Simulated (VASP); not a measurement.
# ScPd3 (Pm-3m) in VASP: a series of runs

ScPd3 is run at these levels: LDA; tasks: single point.

Everything below comes from runs of VASP 6.6.1. Logs are shortened: lines on timing, memory, paths and dates and some standing lists are left out, and cuts for length are marked.

## (1) The cell of the first run

The structure is cubic, space group Pm-3m (No. 221). Conventional cell: a = 3.982 Å, b = 3.982 Å, c = 3.982 Å, α = 90.00°, β = 90.00°, γ = 90.00°. Within 3.7 Å of Sc (site symmetry m-3m) lie 12 Pd at 2.82 Å. Within 3.7 Å of Pd (site symmetry 4/mmm) lie 4 Sc at 2.82 Å and 8 Pd at 2.82 Å.

## (2) Single point, LDA

File INCAR:

```
SYSTEM = ScPd3
ALGO = Normal ; EDIFF = 1E-6
ENCUT = 500 ; GGA_COMPAT = .FALSE.
ISIF = 2 ; ISMEAR = 0
LASPH = .TRUE. ; LCHARG = .FALSE.
LREAL = .FALSE. ; LWAVE = .FALSE.
NBANDS = 28 ; NELM = 120
PREC = Accurate ; SIGMA = 0.1
```

File KPOINTS:

```
k-points
0
G
  6 6 6
  0 0 0
```

File POSCAR:

```
ScPd3
1.0
    3.9820000000      0.0000000000      0.0000000000
    0.0000000000      3.9820000000      0.0000000000
    0.0000000000      0.0000000000      3.9820000000
Sc Pd
1 3
Direct
    0.0000000000      0.0000000000      0.0000000000
    0.0000000000      0.5000000000      0.5000000000
    0.5000000000      0.0000000000      0.5000000000
    0.5000000000      0.5000000000      0.0000000000
```

Potentials or basis: VASP PAW LDA potentials, release 64 (Sc_sv, Pd).

Run with:

```console
cat potpaw_LDA.64/Sc_sv/POTCAR potpaw_LDA.64/Pd/POTCAR > POTCAR
mpirun -np 1 vasp_std > vasp.out
```

OUTCAR:

```text
SYSTEM = ScPd3
   EDIFF = 1E-6
   ENCUT = 500
   ISIF = 2
   ISMEAR = 0
   LASPH = .TRUE.
   LREAL = .FALSE.
   NELM = 120
   PREC = Accurate

 ion  position               nearest neighbor table
   1  0.000  0.000  0.000-   2 2.82   3 2.82   4 2.82   2 2.82   3 2.82   2 2.82   4 2.82   2 2.82
                             3 2.82   4 2.82   3 2.82   4 2.82
   2  0.000  0.500  0.500-   1 2.82   3 2.82   4 2.82   1 2.82   4 2.82   1 2.82   3 2.82   1 2.82
                             3 2.82   4 2.82   4 2.82   3 2.82
   3  0.500  0.000  0.500-   1 2.82   2 2.82   4 2.82   1 2.82   4 2.82   2 2.82   4 2.82   4 2.82
                             1 2.82   2 2.82   1 2.82   2 2.82
   4  0.500  0.500  0.000-   1 2.82   2 2.82   3 2.82   2 2.82   3 2.82   1 2.82   3 2.82   3 2.82
                             1 2.82   2 2.82   2 2.82   1 2.82

  LATTYP: Found a simple cubic cell.
 ALAT       =     3.9820000000

  Lattice vectors:

 A1 = (   3.9820000000,   0.0000000000,   0.0000000000)
 A2 = (   0.0000000000,   3.9820000000,   0.0000000000)
 A3 = (   0.0000000000,   0.0000000000,   3.9820000000)

Analysis of symmetry for initial positions (statically):
=====================================================================
 Subroutine PRICEL returns:
 Original cell was already a primitive cell.

 Routine SETGRP: Setting up the symmetry group for a
 simple cubic supercell.

 Subroutine GETGRP returns: Found 48 space group operations
 (whereof 48 operations were pure point group operations)
 out of a pool of 48 trial point group operations.

The static configuration has the point symmetry O_h .

Analysis of symmetry for dynamics (positions and initial velocities):
=====================================================================
 Subroutine PRICEL returns:
 Original cell was already a primitive cell.

 Routine SETGRP: Setting up the symmetry group for a
 simple cubic supercell.

 Subroutine GETGRP returns: Found 48 space group operations
 (whereof 48 operations were pure point group operations)
 out of a pool of 48 trial point group operations.

The dynamic configuration has the point symmetry O_h .

 Subroutine INISYM returns: Found 48 space group operations
 (whereof 48 operations are pure point group operations),
 and found     1 'primitive' translations

----------------------------------------------------------------------------------------

                                     Primitive cell

  volume of cell :      63.1399

  direct lattice vectors                    reciprocal lattice vectors
     3.982000000  0.000000000  0.000000000     0.251130085  0.000000000  0.000000000
     0.000000000  3.982000000  0.000000000     0.000000000  0.251130085  0.000000000
     0.000000000  0.000000000  3.982000000     0.000000000  0.000000000  0.251130085

  length of vectors
     3.982000000  3.982000000  3.982000000     0.251130085  0.251130085  0.251130085

  position of ions in fractional coordinates (direct lattice)
     0.000000000  0.000000000  0.000000000
     0.000000000  0.500000000  0.500000000
     0.500000000  0.000000000  0.500000000
     0.500000000  0.500000000  0.000000000

  ion indices of the primitive-cell ions
   primitive index   ion index
                 1           1
                 2           2
                 3           3
                 4           4

----------------------------------------------------------------------------------------

 KPOINTS: k-points

Automatic generation of k-mesh.
 Grid dimensions read from file:
 generate k-points for:    6    6    6

 Generating k-lattice:

  Cartesian coordinates                     Fractional coordinates (reciprocal lattice)
     0.041855014  0.000000000  0.000000000     0.166666667  0.000000000  0.000000000
     0.000000000  0.041855014  0.000000000     0.000000000  0.166666667  0.000000000
     0.000000000  0.000000000  0.041855014     0.000000000  0.000000000  0.166666667

  Length of vectors
     0.041855014  0.041855014  0.041855014

  Shift w.r.t. Gamma in fractional coordinates (k-lattice)
     0.000000000  0.000000000  0.000000000

 Subroutine IBZKPT returns following result:
 ===========================================

 Found     20 irreducible k-points:

 Following reciprocal coordinates:
            Coordinates               Weight
  0.000000  0.000000  0.000000      1.000000
  0.166667  0.000000  0.000000      6.000000
  0.333333  0.000000  0.000000      6.000000
  0.500000  0.000000  0.000000      3.000000
  0.166667  0.166667  0.000000     12.000000
  0.333333  0.166667  0.000000     24.000000
[... 12 lines left out ...]
  0.500000  0.500000  0.333333      6.000000
  0.500000  0.500000  0.500000      1.000000
   k-points           NKPTS =     20   k-points in BZ     NKDIM =     20   number of bands    NBANDS=     28
   number of dos      NEDOS =    301   number of ions     NIONS =      4
   total plane-waves  NPLWV =  27000
   dimension x,y,z NGX =    30 NGY =   30 NGZ =   30
   dimension x,y,z NGXF=    60 NGYF=   60 NGZF=   60
   ions per type =               1   3
   NGX,Y,Z   is equivalent  to a cutoff of  12.52, 12.52, 12.52 a.u.
   NGXF,Y,Z  is equivalent  to a cutoff of  25.05, 25.05, 25.05 a.u.
 SYSTEM =  ScPd3
   PREC   = accura    normal or accurate (medium, high low for compatibility)
   ISTART =      0    job   : 0-new  1-cont  2-samecut
   ICHARG =      2    charge: 1-file 2-atom 10-const
   ISPIN  =      1    spin polarized calculation?
   LNONCOLLINEAR =      F non collinear calculations
   LSORBIT =      F    spin-orbit coupling
   LASPH  =      T    aspherical Exc in radial PAW
   ENCUT  =  500.0 eV  36.75 Ry    6.06 a.u.   7.26  7.26  7.26*2*pi/ulx,y,z
   NELM   =    120;   NELMIN=  2; NELMDL= -5     # of ELM steps
   EDIFF  = 0.1E-05   stopping-criterion for ELM
   LREAL  =      F    real-space projection
   EDIFFG = 0.1E-04   stopping-criterion for IOM
   NSW    =      0    number of steps for IOM
   IBRION =     -1    ionic relax: 0-MD 1-quasi-New 2-CG
   NFREE  =      0    steps in history (QN), initial steepest desc. (CG)
   ISIF   =      2    stress and relaxation
   ISYM   =      2    0-nonsym 1-usesym 2-fastsym
   POTIM  = 0.5000    time-step for ionic-motion
   TEBEG  =    0.0;   TEEND  =   0.0 temperature during run
   PSTRESS=    0.0 pullay stress
   NELECT =      41.0000    total number of electrons
   NUPDOWN=      -1.0000    fix difference up-down
   EMIN   =  10.00;   EMAX   =-10.00  energy-range for DOS
   EFERMI =   0.00;   METHOD = LEGACY
   ISMEAR =     0;   SIGMA  =   0.10  broadening in eV -4-tet -1-fermi 0-gaus
   EFERMI_NEDOS =   21; number of points for ismear=-14 and -15
   IALGO  =     38    algorithm
   IMIX   =      4    mixing-type and parameters
     AMIX     =   0.40;   BMIX     =  1.00
     AMIX_MAG =   1.60;   BMIX_MAG =  1.00
  volume/ion in A,a.u.               =      15.78       106.52
  Fermi-wavevector in a.u.,A,eV,Ry     =   1.417647  2.678965 27.343953  2.009724
  Thomas-Fermi vector in A             =   2.538856
   LORBIT       =      0    0 simple, 1 ext, 2 COOP (PROOUT), +10 PAW based schemes
   GGA     = CA    functional components
   LHFCALC =     F    Hartree Fock is set to
   AEXX    =    0.0000 exact exchange contribution
   IVDW    =     0    specifies the selected vdW correction
   LEPSILON=     F    determine dielectric tensor
   LRPA    =     F    only Hartree local field effects (RPA)
 non-spin polarized calculation
 Gauss-broadening in eV      SIGMA  =   0.10
  energy-cutoff  :      500.00
  volume of cell :       63.14
 maximum number of plane-waves:      1628
 NGX is ok and might be reduce to    30

 number of electron      40.9999986 magnetization

 Free energy of the ion-electron system (eV)
  ---------------------------------------------------
  ext. energy  EPLUGINS =         0.00000000
  ---------------------------------------------------
  free energy    TOTEN  =       -29.62725582 eV

  energy without entropy =      -29.60794624  energy(sigma->0) =      -29.61760103

 E-fermi :   8.1902     XC(G=0): -12.8614

 val. band max:        8.1263647091   @ k =   0.1667   0.1667   0.1667
 cond. band min:       8.2110392157   @ k =   0.3333   0.3333   0.1667
 fundamental gap:      0.0846745066
 Fermi energy:         8.1902256446

 k-point     1 :       0.0000    0.0000    0.0000
  band No.  band energies     occupation
      1     -40.4214      2.00000
      2     -19.3939      2.00000
      3     -19.3939      2.00000
      4     -19.3939      2.00000
      5       1.5074      2.00000
      6       3.2975      2.00000
[... 20 lines left out ...]
     27      12.1188      0.00000
     28      12.1188      0.00000

 k-point     2 :       0.1667    0.0000    0.0000
  band No.  band energies     occupation
      1     -40.4208      2.00000
      2     -19.4049      2.00000
      3     -19.3951      2.00000
      4     -19.3951      2.00000
      5       1.8309      2.00000
      6       3.4712      2.00000
[... 20 lines left out ...]
     27      13.2483      0.00000
     28      13.2483      0.00000

 k-point     3 :       0.3333    0.0000    0.0000
  band No.  band energies     occupation
      1     -40.4194      2.00000
      2     -19.4269      2.00000
      3     -19.3976      2.00000
      4     -19.3976      2.00000
      5       2.6997      2.00000
      6       3.8239      2.00000
[... 20 lines left out ...]
     27      15.1044      0.00000
     28      15.1044      0.00000

 k-point     4 :       0.5000    0.0000    0.0000
  band No.  band energies     occupation
      1     -40.4187      2.00000
      2     -19.4378      2.00000
      3     -19.3988      2.00000
      4     -19.3988      2.00000
      5       3.4357      2.00000
      6       3.9473      2.00000
[... 454 lines left out ...]
     27      12.4215      0.00000
     28      12.8147      0.00000

 k-point    19 :       0.5000    0.5000    0.3333
  band No.  band energies     occupation
      1     -40.4171      2.00000
      2     -19.4203      2.00000
      3     -19.4203      2.00000
      4     -19.4141      2.00000
      5       3.6296      2.00000
      6       3.6429      2.00000
[... 20 lines left out ...]
     27      11.7968      0.00000
     28      12.2907      0.00000

 k-point    20 :       0.5000    0.5000    0.5000
  band No.  band energies     occupation
      1     -40.4171      2.00000
      2     -19.4177      2.00000
      3     -19.4177      2.00000
      4     -19.4177      2.00000
      5       3.4570      2.00000
      6       3.4746      2.00000
[... 20 lines left out ...]
     27      11.7584      0.00000
     28      11.7584      0.00000

------------------------ aborting loop because EDIFF is reached ----------------------------------------

  FORCE on cell =-STRESS in cart. coord.  units (eV):
  Direction    XX          YY          ZZ          XY          YZ          ZX
  --------------------------------------------------------------------------------------
  -------------------------------------------------------------------------------------
  Total       -3.6176549     -3.6176549     -3.6176549     -0.0000000     -0.0000000      0.0000000
  in kB      -91.7981546    -91.7981546    -91.7981546     -0.0000000     -0.0000000      0.0000000
  external PRESSURE =     -91.7981546 kB  Pullay stress =       0.0000000 kB

 VOLUME and BASIS-vectors are now :
 -----------------------------------------------------------------------------
  energy-cutoff  :      500.00
  volume of cell :       63.14
      direct lattice vectors                 reciprocal lattice vectors
     3.982000000  0.000000000  0.000000000     0.251130085  0.000000000  0.000000000
     0.000000000  3.982000000  0.000000000     0.000000000  0.251130085  0.000000000
     0.000000000  0.000000000  3.982000000     0.000000000  0.000000000  0.251130085

 POSITION                                       TOTAL-FORCE (eV/Angst)
 -----------------------------------------------------------------------------------
      0.00000      0.00000      0.00000         0.000000      0.000000      0.000000
      0.00000      1.99100      1.99100         0.000000      0.000000      0.000000
      1.99100      0.00000      1.99100         0.000000      0.000000      0.000000
      1.99100      1.99100      0.00000         0.000000      0.000000      0.000000
 -----------------------------------------------------------------------------------
    total drift:                                0.000000      0.000000     -0.000000

  FREE ENERGIE OF THE ION-ELECTRON SYSTEM (eV)
  ---------------------------------------------------
  free  energy   TOTEN  =       -29.6272558156 eV

  energy  without entropy=      -29.6079462365  energy(sigma->0) =      -29.61760103
```

Run time: 34 s. Hardware: 1 thread of Intel Xeon 8481C, shared host; peak memory 0.16 GiB.

What came out:

| Item | Value |
| --- | --- |
| Free energy | -29.6273 eV |
| Pressure | -9.2 GPa |
| Band gap on the k mesh | zero (an odd number of electrons rules out a gap without spin polarisation) |

Caveat: the cell stands under tension.

## (3) Single point, LDA, non-collinear spin, zero start, spin-orbit coupling

File INCAR:

```
  PREC = Accurate
  ENCUT = 500
  EDIFF = 1E-6
  ISMEAR = 0
  SIGMA = 0.1
  LREAL = F
  LASPH = T
  NELM = 200
  ALGO = Normal
  ISIF = 2
  LWAVE = F
  LCHARG = F
  MAGMOM = 0 0 0 0 0 0 0 0 0 0 0 0
  LORBIT = 11
  LSORBIT = T
  GGA_COMPAT = F
  LORBMOM = T
  LMAXMIX = 4
  NBANDS = 55
```

File KPOINTS:

```
Automatic mesh
0
Gamma
  6 6 6
```

POSCAR is that of step 2.

Potentials or basis: VASP PAW LDA potentials, release 64 (Sc_sv, Pd).

Run with:

```console
cat potpaw_LDA.64/Sc_sv/POTCAR potpaw_LDA.64/Pd/POTCAR > POTCAR
mpirun -np 1 vasp_ncl > vasp.out
```

It took 2.8 min on 1 thread of Intel Xeon 8481C, shared host; peak memory 0.28 GiB.

Results (log left out):

| Property | Result |
| --- | --- |
| Free energy | -29.7377 eV |
| Pressure | -9.2 GPa |
| Net moment | 0.00 μB per cell |
| Valence electrons inside the program's atomic spheres | Sc 9.47; Pd 9.50 |

Moments on the atoms (μB; x, y, z):
```
Sc  0.00 0.00 0.00
Pd  0.00 0.00 0.00
Pd  0.00 0.00 0.00
Pd  0.00 0.00 0.00
```

Caveat: the cell stands under tension.

The gap in the log of VASP goes by the Fermi energy; the results here count the filled bands.